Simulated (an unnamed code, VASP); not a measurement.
Mo: VASP beside the unnamed code

INCAR

```
SYSTEM = Mo
ALGO = Normal ; EDIFF = 1E-7
ENCUT = 520 ; ISIF = 2
ISMEAR = 0 ; LASPH = .True.
LCHARG = .False. ; LREAL = .False.
LWAVE = .False. ; NBANDS = 13
NELM = 80 ; PREC = Accurate
SIGMA = 0.1
```

KPOINTS

```
k-points
0
Gamma
  14 14 14
  0 0 0
```

The input POSCAR:

```
Mo
1.0
   -1.5565618036      1.5565618036      1.5565618036
    1.5565618036     -1.5565618036      1.5565618036
    1.5565618036      1.5565618036     -1.5565618036
Mo
1
Direct
    0.0000000000      0.0000000000      0.0000000000
```

Input for the unnamed code:

```yaml
crystal:
  lattice:
    - [-1.5565618036, 1.5565618036, 1.5565618036]
    - [1.5565618036, -1.5565618036, 1.5565618036]
    - [1.5565618036, 1.5565618036, -1.5565618036]
  atoms:
    - { symbol: Mo, position: [0.0, 0.0, 0.0] }
hamiltonian:
  xc: lda
  pseudopotentials:
    kind: paw
    paw:
      Mo: "pseudopotentials/Mo.paw"
basis:
  ecutwfc: 420
  fft_grid_basis: typed
kpoints:
  mp_grid: { grid: [14, 14, 14], shift: [0, 0, 0] }
magnetization:
  spin_polarized: false
scf:
  occupations: { method: gaussian, width: 0.1 }
  lower_state_search: "off"
output:
  stress: true
```

Alike in both runs: task single point; functional LDA; k mesh 14 × 14 × 14; occupations gaussian, width 0.1 eV; no spin polarisation.

```csv
,VASP,unnamed code
version,VASP 6.6.1,unnamed code
potentials or method,"VASP PAW LDA potentials, release 64 (Mo_sv), cutoff 520 eV","plane waves (420 eV) with PAW, scalar-relativistic"
valence electrons in the cell,14,14
```

|  | VASP | unnamed code | unnamed code less VASP |
| --- | --- | --- | --- |
| pressure (GPa) | 1.4 | 0.2 | -1.20 |

LDA's correlation is that of Perdew and Zunger in VASP and of Perdew and Wang (1992) in the unnamed code.

Cost of the runs:

|  | VASP | unnamed code |
| --- | --- | --- |
| wall time | not given | 0.73 s |
| run on | 1 core | 2 threads |
| processor | AMD EPYC 7R13 | Arm Neoverse V1 |
| launch command | `mpirun -np 1 vasp_std > vasp.out` | `dft run input.yaml --threads 2 --pin off --max-ram 5120MiB --backend cpu --events-out ev --progress --plain --runs-dir out` |

Each time is that of a single run on a host shared with other jobs, which can slow it. A time includes anything else that the run computed. The unnamed code was a development build. These times show the scale of the cost.
